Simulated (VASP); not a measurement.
# ScAuSe2 (R-3m) in VASP: further runs, part 2 of 2

VASP 6.6.1. Earlier steps stand in the parts before.

## (3) Relaxation of cell and atoms, PBEsol

This run uses another cell than the first one, of 20.94 Å³/atom, 1.037 times its volume.

File INCAR:

```
PREC = Accurate ; ENCUT = 600
EDIFF = 1E-6 ; ISMEAR = 0
SIGMA = 0.01 ; LREAL = False
LASPH = True ; NELM = 100
ALGO = Normal ; ISIF = 3
LWAVE = False ; LCHARG = False
GGA = PS ; IBRION = 2
NSW = 80 ; EDIFFG = -0.001
```

File KPOINTS:

```
Automatic mesh
0
Gamma
  12 12 12
```

File POSCAR:

```
ScAuSe2
1.0
    1.9901354393      1.1490052316      6.1055489258
   -1.9901354393      1.1490052316      6.1055489258
    0.0000000000     -2.2980104632      6.1055489258
Sc Se Au
1 2 1
Direct
    0.5000000000      0.5000000000      0.5000000000
    0.2471564593      0.2471564593      0.2471564593
    0.7528435407      0.7528435407      0.7528435407
    0.0000000000      0.0000000000      0.0000000000
```

Potentials or basis: VASP PAW PBE potentials, release 64 (Sc_sv, Se, Au).

Run with:

```sh
> cat potpaw_PBE.64/Sc_sv/POTCAR potpaw_PBE.64/Se/POTCAR potpaw_PBE.64/Au/POTCAR > POTCAR
> mpirun -np 1 vasp_std > vasp.out
```

OUTCAR:

```text
PREC = Accurate
   ENCUT = 600
   EDIFF = 1E-6
   ISMEAR = 0
   LREAL = False
   LASPH = True
   NELM = 100
   ISIF = 3
   GGA = PS
   IBRION = 2
   NSW = 80
   EDIFFG = -0.001

 ion  position               nearest neighbor table
   1  0.500  0.500  0.500-   2 2.73   3 2.73   2 2.73   2 2.73   3 2.73   3 2.73
   2  0.247  0.247  0.247-   1 2.73   1 2.73   1 2.73   4 2.79   4 2.79   4 2.79
   3  0.753  0.753  0.753-   1 2.73   1 2.73   1 2.73   4 2.79   4 2.79   4 2.79
   4  0.000  0.000  0.000-   3 2.79   2 2.79   3 2.79   3 2.79   2 2.79   2 2.79

  LATTYP: Found a trigonal (rhomboedric) cell.
 ALAT       =     6.5236937217
 COS(alpha) =     0.8138735321

  Lattice vectors:

 A1 = (   1.9901354393,   1.1490052316,   6.1055489258)
 A2 = (  -1.9901354393,   1.1490052316,   6.1055489258)
 A3 = (   0.0000000000,  -2.2980104632,   6.1055489258)

Analysis of symmetry for initial positions (statically):
=====================================================================
 Subroutine PRICEL returns:
 Original cell was already a primitive cell.

 Routine SETGRP: Setting up the symmetry group for a
 trigonal (rhombohedral) supercell.

 Subroutine GETGRP returns: Found 12 space group operations
 (whereof 12 operations were pure point group operations)
 out of a pool of 12 trial point group operations.

The static configuration has the point symmetry D_3d.

Analysis of symmetry for dynamics (positions and initial velocities):
=====================================================================
 Subroutine PRICEL returns:
 Original cell was already a primitive cell.

 Routine SETGRP: Setting up the symmetry group for a
 trigonal (rhombohedral) supercell.

 Subroutine GETGRP returns: Found 12 space group operations
 (whereof 12 operations were pure point group operations)
 out of a pool of 12 trial point group operations.

The dynamic configuration has the point symmetry D_3d.

 Subroutine INISYM returns: Found 12 space group operations
 (whereof 12 operations are pure point group operations),
 and found     1 'primitive' translations

----------------------------------------------------------------------------------------

                                     Primitive cell

  volume of cell :      83.7685

  direct lattice vectors                    reciprocal lattice vectors
     1.990135439  1.149005232  6.105548926     0.251239182  0.145053009  0.054595146
    -1.990135439  1.149005232  6.105548926    -0.251239182  0.145053009  0.054595146
     0.000000000 -2.298010463  6.105548926     0.000000000 -0.290106019  0.054595146

  length of vectors
     6.523693722  6.523693722  6.523693722     0.295198462  0.295198462  0.295198462

  position of ions in fractional coordinates (direct lattice)
     0.500000000  0.500000000  0.500000000
     0.247156459  0.247156459  0.247156459
     0.752843541  0.752843541  0.752843541
     0.000000000  0.000000000  0.000000000

  ion indices of the primitive-cell ions
   primitive index   ion index
                 1           1
                 2           2
                 3           3
                 4           4

----------------------------------------------------------------------------------------

[... 63 lines left out ...]
   ISPIN  =      1    spin polarized calculation?
   LNONCOLLINEAR =      F non collinear calculations
   LSORBIT =      F    spin-orbit coupling
   LASPH  =      T    aspherical Exc in radial PAW
   ENCUT  =  600.0 eV  44.10 Ry    6.64 a.u.  13.03 13.03 13.03*2*pi/ulx,y,z
   NELM   =    100;   NELMIN=  2; NELMDL= -5     # of ELM steps
   EDIFF  = 0.1E-05   stopping-criterion for ELM
   LREAL  =      F    real-space projection
   EDIFFG = -.1E-02   stopping-criterion for IOM
   NSW    =     80    number of steps for IOM
   IBRION =      2    ionic relax: 0-MD 1-quasi-New 2-CG
   NFREE  =      1    steps in history (QN), initial steepest desc. (CG)
   ISIF   =      3    stress and relaxation
   ISYM   =      2    0-nonsym 1-usesym 2-fastsym
   POTIM  = 0.5000    time-step for ionic-motion
   TEBEG  =    0.0;   TEEND  =   0.0 temperature during run
   PSTRESS=    0.0 pullay stress
   NELECT =      34.0000    total number of electrons
   NUPDOWN=      -1.0000    fix difference up-down
   EMIN   =  10.00;   EMAX   =-10.00  energy-range for DOS
   EFERMI =   0.00;   METHOD = LEGACY
   ISMEAR =     0;   SIGMA  =   0.01  broadening in eV -4-tet -1-fermi 0-gaus
   EFERMI_NEDOS =   21; number of points for ismear=-14 and -15
   IALGO  =     38    algorithm
   IMIX   =      4    mixing-type and parameters
     AMIX     =   0.40;   BMIX     =  1.00
     AMIX_MAG =   1.60;   BMIX_MAG =  1.00
  volume/ion in A,a.u.               =      20.94       141.32
  Fermi-wavevector in a.u.,A,eV,Ry     =   1.212107  2.290550 19.989723  1.469203
  Thomas-Fermi vector in A             =   2.347601
   LORBIT       =      0    0 simple, 1 ext, 2 COOP (PROOUT), +10 PAW based schemes
   GGA     = PS    functional components
   LHFCALC =     F    Hartree Fock is set to
   AEXX    =    0.0000 exact exchange contribution
   IVDW    =     0    specifies the selected vdW correction
   LEPSILON=     F    determine dielectric tensor
   LRPA    =     F    only Hartree local field effects (RPA)
 conjugate gradient relaxation of ions
 non-spin polarized calculation
 Gauss-broadening in eV      SIGMA  =   0.01
  energy-cutoff  :      600.00
  volume of cell :       83.77
 maximum number of plane-waves:      2814
 NGX is ok and might be reduce to    54
   NGX = 27   NGY = 27   NGZ = 27

--------------------------------------- Ionic step        1  -------------------------------------------

 number of electron      34.0000001 magnetization

 Free energy of the ion-electron system (eV)
  ---------------------------------------------------
  ext. energy  EPLUGINS =         0.00000000
  ---------------------------------------------------
  free energy    TOTEN  =       -21.48453623 eV

  energy without entropy =      -21.48453623  energy(sigma->0) =      -21.48453623

------------------------ aborting loop because EDIFF is reached ----------------------------------------

  FORCE on cell =-STRESS in cart. coord.  units (eV):
  Direction    XX          YY          ZZ          XY          YZ          ZX
  --------------------------------------------------------------------------------------
  -------------------------------------------------------------------------------------
  Total        0.0850310      0.0850310      0.0962812      0.0000000     -0.0000000      0.0000000
  in kB        1.6263245      1.6263245      1.8414983      0.0000000     -0.0000000      0.0000000
  external PRESSURE =       1.6980491 kB  Pullay stress =       0.0000000 kB
[... 95 lines left out ...]
  FREE ENERGIE OF THE ION-ELECTRON SYSTEM (eV)
  ---------------------------------------------------
  free  energy   TOTEN  =       -21.4846480014 eV

  energy  without entropy=      -21.4846480014  energy(sigma->0) =      -21.48464800

[... ionic steps 4 to 14 ...]

--------------------------------------- Ionic step       15  -------------------------------------------

 number of electron      34.0000001 magnetization

------------------------ aborting loop because EDIFF is reached ----------------------------------------
[... 71 lines left out ...]
--------------------------------------- Ionic step       17  -------------------------------------------

 number of electron      34.0000001 magnetization

 Free energy of the ion-electron system (eV)
  ---------------------------------------------------
  ext. energy  EPLUGINS =         0.00000000
  ---------------------------------------------------
  free energy    TOTEN  =       -21.48469055 eV

  energy without entropy =      -21.48469055  energy(sigma->0) =      -21.48469055

 E-fermi :   5.6584     XC(G=0): -10.6876

 val. band max:        5.5679977092   @ k =   0.5000   0.5000   0.5000
 cond. band min:       5.9610656321   @ k =   0.5000   0.5000  -0.0000
 fundamental gap:      0.3930679229
 Fermi energy:         5.6584376207

 k-point     1 :       0.0000    0.0000    0.0000
  band No.  band energies     occupation
      1     -44.6515      2.00000
      2     -23.4065      2.00000
      3     -23.3253      2.00000
      4     -23.3253      2.00000
      5      -8.6593      2.00000
      6      -7.3498      2.00000
[... 565 lines left out ...]
     20       7.2683      0.00000
     21       7.3739      0.00000

 [... further k-points ...]

------------------------ aborting loop because EDIFF is reached ----------------------------------------

  FORCE on cell =-STRESS in cart. coord.  units (eV):
  Direction    XX          YY          ZZ          XY          YZ          ZX
  --------------------------------------------------------------------------------------
  -------------------------------------------------------------------------------------
  Total        0.0004728      0.0004728      0.0011399      0.0000000     -0.0000000      0.0000000
  in kB        0.0090291      0.0090291      0.0217671      0.0000000     -0.0000000      0.0000000
  external PRESSURE =       0.0132751 kB  Pullay stress =       0.0000000 kB
[... 19 lines left out ...]
  FREE ENERGIE OF THE ION-ELECTRON SYSTEM (eV)
  ---------------------------------------------------
  free  energy   TOTEN  =       -21.4846905523 eV

  energy  without entropy=      -21.4846905523  energy(sigma->0) =      -21.48469055

 reached required accuracy - stopping structural energy minimisation
```

Wall time 70 min (1 thread of Intel Xeon 6975P-C (Granite Rapids), shared host); peak memory 0.8 GiB.

Results:

| Item | Value |
| --- | --- |
| Free energy | -21.4847 eV |
| Relaxed volume | 20.98 Å³/atom |
| Relaxed cell | a = 6.530 Å, b = 6.530 Å, c = 6.530 Å, α = 35.50°, β = 35.50°, γ = 35.50° |
| Space group after relaxing (to 0.05 Å) | R-3m (No. 166) |
| Energy gained by relaxing | 0.0 meV/atom |
| Ionic steps | 17 |
| Pressure after relaxing | 0.0 GPa |
| Band gap on the k mesh | 0.39 eV, indirect (least direct gap 0.85 eV) |

The path:
```tsv
step	energy change (eV)	largest force (eV/Å)	pressure (GPa)	volume (Å³)
1	0.0000	0.0260	0.17	83.77
2	-0.0001	0.0123	-0.13	84.04
3	-0.0001	0.0174	-0.04	83.94
4	-0.0001	0.0175	-0.02	83.94
5	-0.0001	0.0103	-0.02	83.92
6	-0.0002	0.0033	0.02	83.90
7	-0.0002	0.0009	0.02	83.90
8	-0.0002	0.0027	0.02	83.91
9	-0.0002	0.0007	0.00	83.91
10	-0.0002	0.0004	0.00	83.91
11	-0.0002	0.0002	0.01	83.91
12	-0.0002	0.0008	0.01	83.92
13	-0.0001	0.0029	-0.03	83.96
14	-0.0002	0.0009	-0.04	83.93
15	-0.0002	0.0007	-0.01	83.92
16	-0.0002	0.0005	-0.01	83.92
17	-0.0002	0.0002	0.00	83.90
```

Final structure:
```xyz
4
Lattice="1.9907 1.1493 6.1119 -1.9907 1.1493 6.1119 0.0000 -2.2987 6.1119" Properties=species:S:1:pos:R:3 pbc="T T T"
Sc    0.0000    0.0000    9.1679
Se    0.0000    0.0000    4.5348
Se    0.0000    0.0000   13.8009
Au    0.0000    0.0000    0.0000
```

Levels at points of the mesh, in eV from the valence-band top:
| k point | band 14 | band 15 | band 16 | band 17 | band 18 | band 19 | band 20 | band 21 |
| --- | --- | --- | --- | --- | --- | --- | --- | --- |
| (0.00, 0.00, 0.00) | -1.81 | -1.47 | -1.47 | -1.07 | 0.83 | 1.02 | 1.02 | 1.57 |
| (0.50, 0.00, 0.00) | -3.21 | -2.94 | -0.93 | -0.75 | 0.62 | 1.71 | 1.78 | 2.32 |
| (0.50, 0.50, 0.00) | -3.01 | -2.55 | -1.31 | -0.63 | 0.39 | 1.02 | 1.77 | 1.82 |
| (0.50, 0.50, 0.50) | -3.04 | -3.04 | 0.00 | 0.00 | 0.85 | 0.85 | 0.99 | 2.78 |

Caveat: the PAW data sets were made with another functional, which shifts forces and pressure a little; spin-orbit coupling is left out, which moves the levels of the heavy elements.
